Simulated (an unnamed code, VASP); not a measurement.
# LiF in VASP and in the unnamed code

```xyz
4
Lattice="2.7757 0.0000 0.0000 -1.3879 2.4038 0.0000 0.0000 0.0000 4.7454" Properties=species:S:1:pos:R:3 pbc="T T T"
Li    0.0000    0.0000    0.0000
Li    0.0000    0.0000    2.3727
F     0.0000    1.6026    1.1863
F     1.3879    0.8013    3.5590
```

Change from the starting cell: uniaxial_z strain -0.8%.

Alike in both runs: task single point; functional HSE06; k mesh 9 × 9 × 4; no spin polarisation.

|  | VASP | unnamed code |
| --- | --- | --- |
| version | VASP 6.6.1 | unnamed code |
| potentials or method | VASP PAW PBE potentials, release 64 (Li_sv, F) | plane waves, PAW |
| plane-wave cutoff (eV) | 520 | 420 |
| occupations | gaussian, width 0.01 eV | fixed |
| valence electrons in the cell | 20 | 20 |

```tsv
	VASP	unnamed code	unnamed code less VASP
gap on the k mesh at the Fermi level (eV)	11.63	11.64	+0.009
```

The unnamed code's warnings: stress exchange threshold loose, stress scf threshold loose.

Noted on VASP's run: the cutoff is under 1.25 times that of the potentials, so the pressure is a little rough.

Time and hardware:

- unnamed code: 57 s of wall time on 4 threads (processor not recorded), started by `dft run input.yaml --threads 4 --pin off --max-ram 3686MiB --backend cpu --events-out ev --progress --plain --runs-dir out`.

Each run was timed once on a host shared with other jobs, which can slow it. A time includes anything else that the run computed. The unnamed code was a development build.
